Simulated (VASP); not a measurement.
# PaTe (Pm-3m) in VASP: notebook

Runs on PaTe. Level: PBE. Tasks: single point.

Everything below comes from runs of VASP 6.6.1. Logs are shortened: lines on timing, memory, paths and dates and some standing lists are left out, and cuts for length are marked.

## Step 1: The cell of the first run

It takes space group Pm-3m (No. 221, cubic). Conventional cell: a = 3.829 Å, b = 3.829 Å, c = 3.829 Å, α = 90.00°, β = 90.00°, γ = 90.00°. Pa (site symmetry m-3m) has 8 Te at 3.32 Å and 6 Pa at 3.83 Å within 4.4 Å. Within 4.4 Å of Te (site symmetry m-3m) lie 8 Pa at 3.32 Å and 6 Te at 3.83 Å.

## Step 2: Single point, PBE, collinear spin

Input file INCAR:

```
PREC     = Accurate       # precision mode
ENCUT    = 520            # plane-wave cutoff, eV
EDIFF    = 1E-7           # SCF threshold, eV
ISMEAR   = 0              # smearing method
SIGMA    = 0.05           # smearing width, eV
LREAL    = F              # projectors in reciprocal space
LASPH    = T              # aspherical terms in the spheres
NELM     = 150            # most SCF steps
ALGO     = Normal         # electronic algorithm
ISIF     = 2              # what is computed and relaxed
LWAVE    = F              # write WAVECAR
LCHARG   = F              # write CHGCAR
ISPIN    = 2              # spin polarisation
MAGMOM   = 2 0            # initial moments
LORBIT   = 11             # projections on sites
LMAXMIX  = 6              # l up to which the mixer works
GGA      = PE             # functional
NBANDS   = 20             # bands
```

Input file KPOINTS:

```
Automatic mesh
0
Gamma
  10 10 10
```

Input file POSCAR:

```
PaTe
1.0
    3.8291213640      0.0000000000      0.0000000000
    0.0000000000      3.8291213640      0.0000000000
    0.0000000000      0.0000000000      3.8291213640
Pa Te
1 1
Direct
    0.0000000000      0.0000000000      0.0000000000
    0.5000000000      0.5000000000      0.5000000000
```

Potentials or basis: VASP PAW PBE potentials, release 64 (Pa, Te).

Command:

```bash
cat potpaw_PBE.64/Pa/POTCAR potpaw_PBE.64/Te/POTCAR > POTCAR
mpirun -np 1 vasp_std > vasp.out
```

OUTCAR:

```text
PREC = Accurate
   ENCUT = 520
   EDIFF = 1E-7
   ISMEAR = 0
   LREAL = F
   LASPH = T
   NELM = 150
   ISIF = 2
   ISPIN = 2
   LORBIT = 11
   GGA = PE

 ion  position               nearest neighbor table
   1  0.000  0.000  0.000-   2 3.32   2 3.32   2 3.32   2 3.32   2 3.32   2 3.32   2 3.32   2 3.32

   2  0.500  0.500  0.500-   1 3.32   1 3.32   1 3.32   1 3.32   1 3.32   1 3.32   1 3.32   1 3.32

  LATTYP: Found a simple cubic cell.
 ALAT       =     3.8291213640

  Lattice vectors:

 A1 = (   3.8291213640,   0.0000000000,   0.0000000000)
 A2 = (   0.0000000000,   3.8291213640,   0.0000000000)
 A3 = (   0.0000000000,   0.0000000000,   3.8291213640)

Analysis of symmetry for initial positions (statically):
=====================================================================
 Subroutine PRICEL returns:
 Original cell was already a primitive cell.

 Routine SETGRP: Setting up the symmetry group for a
 simple cubic supercell.

 Subroutine GETGRP returns: Found 48 space group operations
 (whereof 48 operations were pure point group operations)
 out of a pool of 48 trial point group operations.

The static configuration has the point symmetry O_h .

Analysis of symmetry for dynamics (positions and initial velocities):
=====================================================================
 Subroutine PRICEL returns:
 Original cell was already a primitive cell.

 Routine SETGRP: Setting up the symmetry group for a
 simple cubic supercell.

 Subroutine GETGRP returns: Found 48 space group operations
 (whereof 48 operations were pure point group operations)
 out of a pool of 48 trial point group operations.

The dynamic configuration has the point symmetry O_h .

Analysis of structural, dynamic, and magnetic symmetry:
=====================================================================
 Subroutine PRICEL returns:
 Original cell was already a primitive cell.

 Routine SETGRP: Setting up the symmetry group for a
 simple cubic supercell.

 Subroutine GETGRP returns: Found 48 space group operations
 (whereof 48 operations were pure point group operations)
 out of a pool of 48 trial point group operations.

The overall configuration has the point symmetry O_h .

 Subroutine INISYM returns: Found 48 space group operations
 (whereof 48 operations are pure point group operations),
 and found     1 'primitive' translations

----------------------------------------------------------------------------------------

                                     Primitive cell

  volume of cell :      56.1432

  direct lattice vectors                    reciprocal lattice vectors
     3.829121364  0.000000000  0.000000000     0.261156517  0.000000000  0.000000000
     0.000000000  3.829121364  0.000000000     0.000000000  0.261156517  0.000000000
     0.000000000  0.000000000  3.829121364     0.000000000  0.000000000  0.261156517

  length of vectors
     3.829121364  3.829121364  3.829121364     0.261156517  0.261156517  0.261156517

  position of ions in fractional coordinates (direct lattice)
     0.000000000  0.000000000  0.000000000
     0.500000000  0.500000000  0.500000000

  ion indices of the primitive-cell ions
   primitive index   ion index
                 1           1
                 2           2

----------------------------------------------------------------------------------------

 KPOINTS: Automatic mesh

Automatic generation of k-mesh.
 Grid dimensions read from file:
 generate k-points for:   10   10   10

 Generating k-lattice:

  Cartesian coordinates                     Fractional coordinates (reciprocal lattice)
     0.026115652  0.000000000  0.000000000     0.100000000  0.000000000  0.000000000
     0.000000000  0.026115652  0.000000000     0.000000000  0.100000000  0.000000000
     0.000000000  0.000000000  0.026115652     0.000000000  0.000000000  0.100000000

  Length of vectors
     0.026115652  0.026115652  0.026115652

  Shift w.r.t. Gamma in fractional coordinates (k-lattice)
     0.000000000  0.000000000  0.000000000

 Subroutine IBZKPT returns following result:
 ===========================================

 Found     56 irreducible k-points:

 Following reciprocal coordinates:
            Coordinates               Weight
  0.000000  0.000000  0.000000      1.000000
  0.100000  0.000000  0.000000      6.000000
  0.200000  0.000000  0.000000      6.000000
  0.300000  0.000000  0.000000      6.000000
  0.400000  0.000000  0.000000      6.000000
  0.500000  0.000000  0.000000      3.000000
[... 16 lines left out ...]
  0.200000  0.100000  0.100000     24.000000
  0.300000  0.100000  0.100000     24.000000
 [... further k-points ...]
   k-points           NKPTS =     56   k-points in BZ     NKDIM =     56   number of bands    NBANDS=     20
   number of dos      NEDOS =    301   number of ions     NIONS =      2
   total plane-waves  NPLWV =  21952
   dimension x,y,z NGX =    28 NGY =   28 NGZ =   28
[... 56 lines left out ...]
  ext. energy  EPLUGINS =         0.00000000
  ---------------------------------------------------
  free energy    TOTEN  =       -13.73504013 eV

  energy without entropy =      -13.72732987  energy(sigma->0) =      -13.73118500

 E-fermi :  10.3962     XC(G=0): -10.8497

 val. band max:       10.3955656837   @ k =   0.5000   0.0000   0.0000
 cond. band min:      10.4006377580   @ k =   0.4000   0.2000   0.2000
 fundamental gap:      0.0050720743
 Fermi energy:        10.3962415937

 spin component 1

 k-point     1 :       0.0000    0.0000    0.0000
  band No.  band energies     occupation
      1     -32.3268      1.00000
      2      -8.4879      1.00000
      3      -8.4879      1.00000
      4      -8.4879      1.00000
      5      -2.5774      1.00000
      6       8.3723      1.00000
[... 12 lines left out ...]
     19      13.5899      0.00000
     20      13.5899      0.00000

 k-point     2 :       0.1000    0.0000    0.0000
  band No.  band energies     occupation
      1     -32.3245      1.00000
      2      -8.5727      1.00000
      3      -8.4801      1.00000
      4      -8.4801      1.00000
      5      -2.4489      1.00000
      6       7.4816      1.00000
[... 12 lines left out ...]
     19      13.6349      0.00000
     20      13.8422      0.00000
[... 465 lines left out ...]
      3      -8.5380      1.00000
      4      -8.5159      1.00000
      5      -1.9360      1.00000
      6       6.2829      1.00000
[... 12 lines left out ...]
     19      13.8240      0.00000
     20      14.3157      0.00000

 k-point    24 :       0.3000    0.1000    0.1000
  band No.  band energies     occupation
      1     -32.3061      1.00000
      2      -8.9920      1.00000
      3      -8.5088      1.00000
      4      -8.4890      1.00000
      5      -1.5659      1.00000
      6       5.2638      1.00000
[... 12 lines left out ...]
     19      14.2492      0.00000
     20      14.9781      0.00000

 [... further k-points ...]

 spin component 2

 k-point     1 :       0.0000    0.0000    0.0000
  band No.  band energies     occupation
      1     -31.7360      1.00000
      2      -8.0350      1.00000
      3      -8.0350      1.00000
      4      -8.0350      1.00000
      5      -2.5535      1.00000
      6       8.5293      1.00000
[... 12 lines left out ...]
     19      13.8545      0.00000
     20      13.8545      0.00000

 k-point     2 :       0.1000    0.0000    0.0000
  band No.  band energies     occupation
      1     -31.7336      1.00000
      2      -8.1224      1.00000
      3      -8.0269      1.00000
      4      -8.0269      1.00000
      5      -2.4237      1.00000
      6       7.6662      1.00000
[... 12 lines left out ...]
     19      13.9021      0.00000
     20      14.1082      0.00000
[... 465 lines left out ...]
      3      -8.0854      1.00000
      4      -8.0612      1.00000
      5      -1.9116      1.00000
      6       6.4409      1.00000
[... 12 lines left out ...]
     19      14.1309      0.00000
     20      14.5705      0.00000

 k-point    24 :       0.3000    0.1000    0.1000
  band No.  band energies     occupation
      1     -31.7151      1.00000
      2      -8.5496      1.00000
      3      -8.0546      1.00000
      4      -8.0330      1.00000
      5      -1.5462      1.00000
      6       5.4260      1.00000
[... 12 lines left out ...]
     19      14.5593      0.00000
     20      15.2051      0.00000

 [... further k-points ...]

------------------------ aborting loop because EDIFF is reached ----------------------------------------

  FORCE on cell =-STRESS in cart. coord.  units (eV):
  Direction    XX          YY          ZZ          XY          YZ          ZX
  --------------------------------------------------------------------------------------
  -------------------------------------------------------------------------------------
  Total       -1.9451516     -1.9451516     -1.9451516      0.0000000      0.0000000     -0.0000000
  in kB      -55.5094142    -55.5094142    -55.5094142      0.0000000      0.0000000     -0.0000000
  external PRESSURE =     -55.5094142 kB  Pullay stress =       0.0000000 kB

 VOLUME and BASIS-vectors are now :
 -----------------------------------------------------------------------------
  energy-cutoff  :      520.00
  volume of cell :       56.14
      direct lattice vectors                 reciprocal lattice vectors
     3.829121364  0.000000000  0.000000000     0.261156517  0.000000000  0.000000000
     0.000000000  3.829121364  0.000000000     0.000000000  0.261156517  0.000000000
     0.000000000  0.000000000  3.829121364     0.000000000  0.000000000  0.261156517

 POSITION                                       TOTAL-FORCE (eV/Angst)
 -----------------------------------------------------------------------------------
      0.00000      0.00000      0.00000         0.000000      0.000000      0.000000
      1.91456      1.91456      1.91456         0.000000      0.000000      0.000000
 -----------------------------------------------------------------------------------
    total drift:                               -0.000000      0.000000     -0.000000

  FREE ENERGIE OF THE ION-ELECTRON SYSTEM (eV)
  ---------------------------------------------------
  free  energy   TOTEN  =       -13.7350401287 eV

  energy  without entropy=      -13.7273298740  energy(sigma->0) =      -13.73118500

 total charge

# of ion       s       p       d       f       tot
--------------------------------------------------
    1        2.144   5.812   1.169   1.348  10.473
    2        1.338   2.033   0.057   0.000   3.428
--------------------------------------------------
tot          3.482   7.845   1.226   1.348  13.901

 magnetization (x)

# of ion       s       p       d       f       tot
--------------------------------------------------
    1        0.025   0.024   0.120   0.902   1.072
    2       -0.003  -0.037   0.007   0.000  -0.034
--------------------------------------------------
tot          0.022  -0.013   0.127   0.902   1.038
```

It took 50 s on 1 thread of Intel Xeon 6975P-C (Granite Rapids), shared host; peak memory 0.26 GiB.

Results:

```yaml
Free_energy: -13.7350 eV
Pressure: -5.6 GPa
Net_moment: 1.26 μB per cell
Site_moments: Pa +1.07; Te -0.03 μB
Valence_electrons_inside_the_program's_atomic_spheres: Pa 10.47; Te 3.43
```

Levels at points of the mesh, in eV from the Fermi level:
Spin up:
| k point | band 8 | band 9 | band 10 | band 11 | band 12 | band 13 |
| --- | --- | --- | --- | --- | --- | --- |
| (0.00, 0.00, 0.00) | -2.00 | -2.00 | -2.00 | 0.22 | 0.22 | 0.22 |
| (0.50, 0.00, 0.00) | -2.70 | -1.13 | -0.43 | 0.00 | 0.24 | 0.24 |
| (0.50, 0.50, 0.00) | -1.93 | -1.88 | 0.08 | 0.08 | 0.67 | 0.67 |
| (0.50, 0.50, 0.50) | -5.63 | 0.20 | 0.20 | 0.20 | 0.67 | 0.70 |
Spin down:
```tsv
k point	band 6	band 7	band 8	band 9	band 10	band 11	band 12	band 13
(0.00, 0.00, 0.00)	-1.87	-1.87	-1.87	-1.57	-1.57	0.69	0.69	0.69
(0.50, 0.00, 0.00)	-6.31	-2.62	-2.62	-0.58	-0.03	0.68	0.77	0.77
(0.50, 0.50, 0.00)	-3.97	-3.97	-1.75	-1.45	0.74	0.74	1.15	1.15
(0.50, 0.50, 0.50)	-5.55	-5.55	-5.55	0.89	0.89	0.89	1.19	1.19
```

Caveat: the cell stands under tension; spin-orbit coupling is left out, which moves the levels of the heavy elements.

## Step 3: Single point, PBE, collinear spin (26.01 Å³/atom)

This run uses another cell than the first one, of 26.01 Å³/atom.

Input file INCAR:

```
SYSTEM = PaTe
  PREC = Accurate
  ENCUT = 520
  EDIFF = 1E-6
  ISMEAR = 0
  SIGMA = 0.05
  LREAL = .FALSE.
  LASPH = .TRUE.
  NELM = 150
  ALGO = Normal
  ISIF = 2
  LWAVE = .FALSE.
  LCHARG = .TRUE.
  ISPIN = 2
  MAGMOM = 0.99 0
  LORBIT = 11
  LMAXMIX = 6
  GGA = PE
  LELF = .TRUE.
  LVHAR = .TRUE.
  NBANDS = 20
```

Input file KPOINTS:

```
regular mesh
0
G
  10 10 10
  0 0 0
```

Input file POSCAR:

```
PaTe
1.0
    3.7327885570      0.0000000000      0.0000000000
    0.0000000000      3.7327885570      0.0000000000
    0.0000000000      0.0000000000      3.7327885570
Pa Te
1 1
Direct
    0.0000000000      0.0000000000      0.0000000000
    0.5000000000      0.5000000000      0.5000000000
```

Potentials or basis: VASP PAW PBE potentials, release 64 (Pa, Te).

Command:

```bash
cat potpaw_PBE.64/Pa/POTCAR potpaw_PBE.64/Te/POTCAR > POTCAR
mpirun -np 1 vasp_std > vasp.out
```

It took 40 s on 1 thread of Intel Xeon 6975P-C (Granite Rapids), shared host; peak memory 0.25 GiB.

It converged, with:

```yaml
Free_energy: -13.8113 eV
Pressure: 0.2 GPa
Net_moment: 1.04 μB per cell
Site_moments: Pa +0.88; Te -0.03 μB
Valence_electrons_inside_the_program's_atomic_spheres: Pa 10.59; Te 3.47
```

Levels at points of the mesh, in eV from the Fermi level:
Spin up:
```tsv
k point	band 6	band 7	band 8	band 9	band 10	band 11	band 12	band 13	band 14	band 15
(0.00, 0.00, 0.00)	-2.28	-2.28	-2.03	-2.03	-2.03	0.22	0.22	0.22	0.52	1.71
(0.50, 0.00, 0.00)	-6.86	-2.87	-2.87	-1.29	-0.57	0.04	0.27	0.27	0.33	0.91
(0.50, 0.50, 0.00)	-4.17	-4.17	-2.04	-1.99	0.14	0.14	0.76	0.76	0.89	0.89
(0.50, 0.50, 0.50)	-6.08	-6.08	-6.08	0.28	0.28	0.28	0.79	0.79	0.79	0.84
```
Spin down:
```tsv
k point	band 5	band 6	band 7	band 8	band 9	band 10	band 11	band 12	band 13	band 14
(0.00, 0.00, 0.00)	-13.34	-1.91	-1.91	-1.90	-1.90	-1.90	0.62	0.62	0.62	0.96
(0.50, 0.00, 0.00)	-11.47	-6.70	-2.80	-2.80	-0.85	-0.23	0.58	0.71	0.71	0.76
(0.50, 0.50, 0.00)	-12.07	-4.10	-4.10	-1.86	-1.64	0.67	0.67	1.11	1.11	1.17
(0.50, 0.50, 0.50)	-11.09	-6.00	-6.00	-6.00	0.83	0.83	0.83	1.21	1.21	1.21
```

Caveat: spin-orbit coupling is left out, which moves the levels of the heavy elements.

## Step 4: Single point, PBE, collinear spin

Input file INCAR:

```
ALGO = Normal ; EDIFF = 1E-6
ENCUT = 520 ; GGA = PE
ISIF = 2 ; ISMEAR = 0
ISPIN = 2 ; LASPH = True
LCHARG = False ; LMAXMIX = 6
LORBIT = 11 ; LREAL = False
LWAVE = False ; MAGMOM = 0.92 0.92 0 0
NBANDS = 31 ; NELM = 150
PREC = Accurate ; SIGMA = 0.05
```

Input file KPOINTS:

```
k-points
0
Gamma
  4 7 7
```

Input file POSCAR:

```
PaTe
1.0
    7.4729400074      0.0000000000      0.0000000000
    0.0000000000      3.7364700037      0.0000000000
    0.0000000000      0.0000000000      3.7364700037
Pa Te
2 2
Direct
    0.0000000000      0.0000000000      0.0000000000
    0.5000000000      0.0000000000      0.0000000000
    0.2500000000      0.5000000000      0.5000000000
    0.7500000000      0.5000000000      0.5000000000
```

Command:

```bash
cat potpaw_PBE.64/Pa/POTCAR potpaw_PBE.64/Te/POTCAR > POTCAR
mpirun -np 1 vasp_std > vasp.out
```

Wall time 77 s (1 thread of Intel Xeon 6975P-C (Granite Rapids), shared host); peak memory 0.34 GiB.

It converged, with:

```
Free energy                                           : -27.6199 eV
Pressure                                              : -0.2 GPa
Band gap on the k mesh                                : zero (filled and empty bands overlap)
Net moment                                            : 2.00 μB per cell
Site moments                                          : Pa +0.85; Te -0.03 μB
Valence electrons inside the program's atomic spheres : Pa 10.59; Te 3.47
```

Stress tensor (GPa, compression positive):
```
 0.02  0.00  0.00
 0.00 -0.24  0.00
 0.00  0.00 -0.24
```

Levels at points of the mesh, in eV from the Fermi level:
Spin up:
```csv
k point,band 16,band 17,band 18,band 19,band 20,band 21,band 22,band 23,band 24,band 25
"(0.00, 0.00, 0.00)",-2.03,-2.03,-2.02,-1.30,-0.56,0.07,0.21,0.21,0.22,0.26
"(0.50, 0.00, 0.00)",-2.43,-1.92,-1.92,-0.63,-0.63,-0.03,-0.03,0.24,0.24,0.24
```
Spin down:
```csv
k point,band 15,band 16,band 17,band 18,band 19,band 20,band 21,band 22
"(0.00, 0.00, 0.00)",-1.91,-1.90,-1.90,-1.88,-0.82,-0.24,0.52,0.60
"(0.50, 0.00, 0.00)",-2.34,-2.34,-1.51,-1.51,-0.26,-0.26,0.35,0.35
```

Caveat: spin-orbit coupling is left out, which moves the levels of the heavy elements.

## Step 5: Summary

| cell | k mesh | gap on the mesh (eV) | pressure (GPa) | moment (μB) |
| --- | --- | --- | --- | --- |
| a = 3.829 Å, 2 atoms, atomic positions A | 10 × 10 × 10 | none | -5.6 | 1.26 |
| a = 3.733 Å, 2 atoms, atomic positions A | 10 × 10 × 10 | none | 0.2 | 1.04 |
| a = 7.473, b = 3.736, c = 3.736 Å, 4 atoms, atomic positions B | 4 × 7 × 7 | none | -0.2 | 2.00 |

Alike in all rows: task single point; level PBE; potentials or basis VASP PAW PBE potentials, release 64 (Pa, Te); spin collinear; cutoff (eV) 520; smearing gaussian 0.05 eV.

Caveats: spin-orbit coupling is left out, which moves the levels of the heavy elements; the cell stands under tension (at least some runs).

Total energies depend on the potentials used, so only differences within one code and one set of settings carry meaning.
